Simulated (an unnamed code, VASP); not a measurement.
One calculation of Si16B, two programs

INCAR

```
SYSTEM = Si16B
  PREC = Accurate
  ENCUT = 520
  EDIFF = 1E-7
  ISMEAR = -1
  SIGMA = 0.05
  LREAL = Auto
  LASPH = .TRUE.
  NELM = 150
  ALGO = Normal
  ISIF = 2
  LWAVE = .FALSE.
  LCHARG = .FALSE.
  ISPIN = 2
  MAGMOM = 0 0 0 0 0 0 0 0 0 0 0 0 0 0 0 0 1
  LORBIT = 11
  GGA = PE
  IVDW = 12
  IBRION = 2
  NSW = 45
  EDIFFG = -0.08
  KPAR = 2
```

File KPOINTS:

```
regular mesh
0
G
  2 2 2
  0 0 0
```

Contents of POSCAR:

```
Si16B
1.0
    0.0000000000      5.4271200000      5.4271200000
    5.4271200000      0.0000000000      5.4271200000
    5.4271200000      5.4271200000      0.0000000000
Si B
16 1
Direct
    0.3750000000      0.3750000000      0.3750000000
    0.2500000000      0.2500000000      0.2500000000
    0.3750000000      0.3750000000      0.8750000000
    0.2500000000      0.2500000000      0.7500000000
    0.3750000000      0.8750000000      0.3750000000
    0.2500000000      0.7500000000      0.2500000000
    0.3750000000      0.8750000000      0.8750000000
    0.2500000000      0.7500000000      0.7500000000
    0.8750000000      0.3750000000      0.3750000000
    0.7500000000      0.2500000000      0.2500000000
    0.8750000000      0.3750000000      0.8750000000
    0.7500000000      0.2500000000      0.7500000000
    0.8750000000      0.8750000000      0.3750000000
    0.7500000000      0.7500000000      0.2500000000
    0.8750000000      0.8750000000      0.8750000000
    0.7500000000      0.7500000000      0.7500000000
    0.1364274000      0.1229152000      0.6313565000
```

Input for the unnamed code:

```yaml
accuracy: low
crystal:
  lattice:
    - [0.0, 5.42712, 5.42712]
    - [5.42712, 0.0, 5.42712]
    - [5.42712, 5.42712, 0.0]
  atoms:
    - { symbol: Si, position: [0.375, 0.375, 0.375] }
    - { symbol: Si, position: [0.25, 0.25, 0.25] }
    - { symbol: Si, position: [0.375, 0.375, 0.875] }
    - { symbol: Si, position: [0.25, 0.25, 0.75] }
    - { symbol: Si, position: [0.375, 0.875, 0.375] }
    - { symbol: Si, position: [0.25, 0.75, 0.25] }
    - { symbol: Si, position: [0.375, 0.875, 0.875] }
    - { symbol: Si, position: [0.25, 0.75, 0.75] }
    - { symbol: Si, position: [0.875, 0.375, 0.375] }
    - { symbol: Si, position: [0.75, 0.25, 0.25] }
    - { symbol: Si, position: [0.875, 0.375, 0.875] }
    - { symbol: Si, position: [0.75, 0.25, 0.75] }
    - { symbol: Si, position: [0.875, 0.875, 0.375] }
    - { symbol: Si, position: [0.75, 0.75, 0.25] }
    - { symbol: Si, position: [0.875, 0.875, 0.875] }
    - { symbol: Si, position: [0.75, 0.75, 0.75] }
    - { symbol: B, position: [0.1364274, 0.1229152, 0.6313565], spin: 1.0 }
magnetization:
  spin_polarized: true
basis:
  ecutwfc: 420.0
kpoints:
  mp_grid: { grid: [2, 2, 2] }
hamiltonian:
  xc: pbe
  dispersion: d3bj
scf:
  occupations: { method: fermi_dirac, width: 0.05 }
  lower_state_search: "off"
relax:
  f_tol: 0.08
  max_steps: 25
  adjacent_minimum: "off"
```

Alike in both runs: task relaxation of the atoms; functional PBE; dispersion D3(BJ); k mesh 2 × 2 × 2; occupations fermi-dirac, width 0.05 eV; collinear spin.

```csv
,VASP,unnamed code
version,VASP 6.6.1,unnamed code
potentials or method,"VASP PAW PBE potentials, release 64 (Si, B)","scalar-relativistic, plane waves, PAW"
plane-wave cutoff (eV),520,420
valence electrons in the cell,67,67
```

```tsv
	VASP	unnamed code	unnamed code less VASP
net moment per atom (μB)	0.00	0.00	0.000
```

The unnamed code's warnings: seeded moment not kept.

The k mesh is coarse, so the values compare programs but aren't converged.

Cost of the runs:

|  | unnamed code | VASP |
| --- | --- | --- |
| wall time | 208 s | not given |
| run on | 1 thread | 4 cores (one MPI rank each) |
| processor | Arm Neoverse V1 | Intel Xeon Platinum 8559C (Emerald Rapids) |
| launch command | `dft run input.yaml --threads 1 --pin off --max-ram 3072MiB --backend cpu --events-out ev --progress --plain --runs-dir out` | `mpirun -np 4 vasp_std > vasp.out` |

Each run was timed once on a shared host, so it is rough. The unnamed code's time covers its whole relaxation, of 12 steps. The unnamed code was a development build. These times show the scale of the cost.
